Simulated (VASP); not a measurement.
# B: single point with PBE

B:

```xyz
3
Lattice="2.7843 0.0000 0.0000 -1.3922 2.4113 0.0000 0.0000 0.0000 2.7484" Properties=species:S:1:pos:R:3 pbc="T T T"
B     0.0000    0.0000    0.0000
B     0.0000    1.6075    1.3742
B     1.3922    0.8038    1.3742
```

This isn't the form of B at room conditions, which is rhombohedral.

- Program: VASP 6.6.1
- Task: single point
- Functional: PBE
- Potentials or basis: VASP PAW PBE potentials, release 64 (B)
- Cutoff: 500 eV
- k mesh: 14 × 14 × 13
- Occupations: fermi-dirac, width 0.1 eV
- Spin: no spin polarisation

* Pressure: 22.3 GPa
* Band gap on the k mesh: zero (an odd number of electrons rules out a gap without spin polarisation)

Stress tensor (GPa, compression positive):
```
26.44  0.00  0.00
 0.00 26.44  0.00
 0.00  0.00 13.93
```

Levels at points of the mesh, in eV from the Fermi level:
```csv
k point,band 1,band 2,band 3,band 4,band 5,band 6,band 7,band 8,band 9
"(0.00, 0.00, 0.00)",-17.81,-4.61,-1.14,-1.14,0.86,0.86,2.74,10.10,10.47
"(0.50, 0.00, 0.00)",-13.01,-12.62,-5.87,1.09,1.55,1.97,5.39,6.37,7.63
```

It used 18 s of CPU time on 1 thread of Intel(R) Xeon(R) Processor (Emerald Rapids), with other jobs on the host.

Caveat: the stress differs along the axes, from 14 to 26 GPa; an odd number of electrons without spin polarisation forces a metal; a magnetic or distorted state may lie lower.
